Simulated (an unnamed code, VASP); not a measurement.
# One calculation of Ir, two programs

```
CELL_PARAMETERS angstrom
0.00000 -1.90541 -1.90541
0.00000 1.90541 -1.90541
3.81081 0.00000 0.00000
ATOMIC_POSITIONS crystal
Ir 0.50504 0.49496 0.47754
Ir 0.99496 0.00504 0.02246
```

Change from the starting cell: mode 4 frozen in at -0.019 Å and mode 6 at -0.086 Å (largest displacements).

Alike in both runs: task single point; functional LDA; k mesh 16 × 16 × 12; occupations gaussian, width 0.15 eV; no spin polarisation.

```csv
,VASP,unnamed code
version,VASP 6.6.1,unnamed code
potentials or method,"VASP PAW LDA potentials, release 64 (Ir_sv_GW)","scalar-relativistic, plane waves, PAW"
plane-wave cutoff (eV),560,420
valence electrons in the cell,34,34
```

The unnamed code gave:

| Item | Value |
| --- | --- |
| gap on the k mesh at the Fermi level (eV) | none |
| pressure (GPa) | 6.5 |
| traceless stress, the component that is largest in VASP (GPa) | 2.44 |
| rms of the force components (eV/Å) | 1.435 |

Task: Estimate VASP's values.

Result: gap on the k mesh at the Fermi level (eV): none; pressure (GPa): 6.2; traceless stress, the component that is largest in VASP (GPa): 2.46; rms of the force components (eV/Å): 1.458.

The unnamed code warns that its potentials were made for another functional, while VASP's fit it. LDA's correlation is that of Perdew and Zunger in VASP and of Perdew and Wang (1992) in the unnamed code. Atom by atom the forces differ by 0.024 eV/Å (rms over components). A gap of «none» marks a metal or a gap that the smearing closes.

Spin-orbit coupling is off throughout.

Run times:

|  | VASP | unnamed code |
| --- | --- | --- |
| wall time | not given | 28 s |
| run on | 1 core | 2 threads |
| processor | Intel Xeon Platinum 8259CL (Skylake/Cascade Lake) | Arm Neoverse N1 |
| launch command | `mpirun -np 1 vasp_std > vasp.out` | `dft run input.yaml --threads 2 --pin off --max-ram 4096MiB --backend cpu --events-out ev --progress --plain --runs-dir out` |

Each time is that of a single run on a shared host, so it is rough. A time includes anything else that the run computed. The unnamed code was a development build. These times show the scale of the cost.
